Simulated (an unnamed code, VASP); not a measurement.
**Two plane-wave programs on K16H**

```
K H
1.0
    10.46000    0.00000    0.00000
     0.00000   10.46000    0.00000
     0.00000    0.00000   10.46000
K H
16 1
Direct
  0.03536 0.00279 0.00004
  0.46458 0.00275 0.00004
  0.98572 0.47938 0.00007
  0.01555 0.98865 0.50019
  0.24992 0.27046 0.26414
  0.51413 0.47936 0.00007
  0.48430 0.98867 0.50019
  0.74993 0.23101 0.25849
  0.99119 0.51859 0.50012
  0.24997 0.74687 0.21462
  0.24992 0.27059 0.73596
  0.50866 0.51858 0.50012
  0.74992 0.76128 0.23450
  0.74993 0.23105 0.74173
  0.24997 0.74700 0.78551
  0.74992 0.76122 0.76572
  0.24981 0.87517 0.00073
```

Alike in both runs: functional PBEsol; k mesh 2 × 2 × 2; occupations fermi-dirac, width 0.1 eV; no spin polarisation.

The unnamed code relaxed the structure, and its values are those at the end. VASP's run is a single point on that final structure, the one shown.

|  | VASP | unnamed code |
| --- | --- | --- |
| version | VASP 6.6.1 | unnamed code |
| potentials or method | VASP PAW PBE potentials, release 64 (K_sv, H), cutoff 400 eV | scalar-relativistic, plane waves, PAW |
| valence electrons in the cell | 145 | 145 |

|  | VASP | unnamed code | unnamed code less VASP |
| --- | --- | --- | --- |
| rms of the force components (eV/Å) | 0.007 | 0.006 | -0.0011 |

VASP's potentials were made for PBE, not for PBEsol. With one functional, cell and mesh, what is left measures potentials, basis and numerics.

Cost of the runs:

- unnamed code: 32 s of wall time on 4 threads of an Intel Xeon 6975P-C (Granite Rapids), started by `dft run input.yaml --threads 4 --pin off --max-ram 10240MiB --backend cpu --events-out ev --progress --plain --runs-dir out`.

Each run was timed once on a host shared with other jobs, which can slow it. The unnamed code's time covers its whole relaxation, of 7 steps. The unnamed code was a development build.
